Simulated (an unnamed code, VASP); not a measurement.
# ZnO: VASP beside the unnamed code

POSCAR

```
ZnO
1.0
    3.2248628059      0.0000000000      0.0000000000
   -1.6124314030      2.7928131136      0.0000000000
    0.0000000000      0.0000000000      5.1971837888
Zn O
2 2
Direct
    0.3333333333      0.6666666667     -0.0021764187
    0.6666666667      0.3333333333      0.4978235813
    0.3333333333      0.6666666667      0.3771764187
    0.6666666667      0.3333333333      0.8771764187
```

INCAR.step1

```
SYSTEM = ZnO
PREC = Accurate
ENCUT = 520
ISMEAR = -1
SIGMA = 0.03
LREAL = .FALSE.
LASPH = .TRUE.
NELM = 80
NBANDS = 26
GGA = PE
ALGO = Normal
EDIFF = 1E-4
LWAVE = .TRUE.
LCHARG = .FALSE.
```

File INCAR.step2:

```
SYSTEM = ZnO
PREC = Accurate
ENCUT = 520
EDIFF = 1E-6
ISMEAR = -1
SIGMA = 0.03
LREAL = .FALSE.
LASPH = .TRUE.
NELM = 80
ALGO = Normal
ISIF = 2
LWAVE = .FALSE.
LCHARG = .FALSE.
METAGGA = R2SCAN
LMIXTAU = .TRUE.
LUSE_VDW = .TRUE.
IVDW_NL = 2
BPARAM = 11.95
CPARAM = 0.0093
NBANDS = 26
ISTART = 1
```

File KPOINTS:

```
Automatic mesh
0
G
  12 12 6
  0 0 0
```

Input for the unnamed code:

```yaml
crystal:
  lattice:
    - [3.2248628059, 0.0, 0.0]
    - [-1.612431403, 2.7928131136, 0.0]
    - [0.0, 0.0, 5.1971837888]
  atoms:
    - { symbol: Zn, position: [0.3333333333, 0.6666666667, -0.0021764187] }
    - { symbol: Zn, position: [0.6666666667, 0.3333333333, 0.4978235813] }
    - { symbol: O, position: [0.3333333333, 0.6666666667, 0.3771764187] }
    - { symbol: O, position: [0.6666666667, 0.3333333333, 0.8771764187] }
kpoints:
  mp_grid: { grid: [12, 12, 6] }
  band_path:
    path:
      - [0.0, 0.0, 0.0]
      - [0.5, 0.0, 0.0]
      - [0.3333333333, 0.3333333333, 0.0]
      - [0.0, 0.0, 0.5]
      - [0.5, 0.0, 0.5]
      - [0.3333333333, 0.3333333333, 0.5]
    npoints: 1
hamiltonian:
  xc: r2scan
  dispersion: rvv10
scf:
  occupations: { method: fermi_dirac, width: 0.03 }
  n_extra_bands: 5
output:
  forces: true
  stress: true
  eigenvalues: true
```

Alike in both runs: task single point; functional r2SCAN; dispersion rVV10; k mesh 12 × 12 × 6; occupations fermi-dirac, width 0.03 eV; no spin polarisation.

```csv
,VASP,unnamed code
version,VASP 6.6.1,unnamed code
potentials or method,"VASP PAW PBE potentials, release 64 (Zn, O)","plane waves, PAW"
plane-wave cutoff (eV),520,500
valence electrons in the cell,36,36
```

```tsv
	VASP	unnamed code	unnamed code less VASP
gap on the k mesh at the Fermi level (eV)	1.19	1.19	+0.001
pressure (GPa)	1.2	0.0	-1.15
traceless stress, the component that is largest in VASP (GPa)	0.09	0.02	-0.074
```

VASP's potentials were made for PBE, not for r2SCAN.

How long it took:

- unnamed code: 12 s of wall time on 2 threads of an Arm Neoverse V2, started by `dft run input.yaml --threads 2 --pin off --max-ram 2211MiB --backend cpu --events-out ev --progress --plain --runs-dir out`.

Each run was timed once on a shared host, so it is rough. A run may also have computed things that aren't shown. The unnamed code was a development build.
